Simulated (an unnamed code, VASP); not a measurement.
**One calculation of LiCl, two programs**

```xyz
2
Lattice="3.4391 0.0000 0.0000 0.0000 3.4391 0.0000 0.0000 0.0000 4.7583" Properties=species:S:1:pos:R:3 pbc="T T T"
Li    0.0000    0.0000    0.0000
Cl    1.7195    1.7195    0.0000
```

Change from the starting cell: ordered vacancies on the cation sites of cuprite (Cmme, No. 67).

Alike in both runs: functional PBE; k mesh 6 × 6 × 4; occupations gaussian, width 0.1 eV; no spin polarisation.

The unnamed code relaxed the structure, and its values are those at the end. VASP's run is a single point on that final structure, the one shown.

|  | VASP | unnamed code |
| --- | --- | --- |
| version | VASP 6.6.1 | unnamed code |
| potentials or method | VASP PAW PBE potentials, release 64 (Li_sv, Cl) | scalar-relativistic, plane waves, PAW |
| plane-wave cutoff (eV) | 520 | 420 |
| valence electrons in the cell | 10 | 10 |

|  | VASP | unnamed code | unnamed code less VASP |
| --- | --- | --- | --- |
| gap on the k mesh at the Fermi level (eV) | 4.87 | 4.86 | -0.003 |
| least direct gap on the mesh (eV) | 5.31 | 5.31 | -0.002 |

Noted on VASP's run: the cutoff is under 1.25 times that of the potentials, so the pressure is a little rough.

How long it took:

- unnamed code: 2.3 s of wall time on 1 thread of an Arm Neoverse V1, started by `dft run input.yaml --threads 1 --pin off --max-ram 2048MiB --backend cpu --events-out ev --progress --plain --runs-dir out`.

Each time is that of a single run on a shared host, so it is rough. The unnamed code's time covers its whole relaxation, of 2 steps. The unnamed code was a development build.
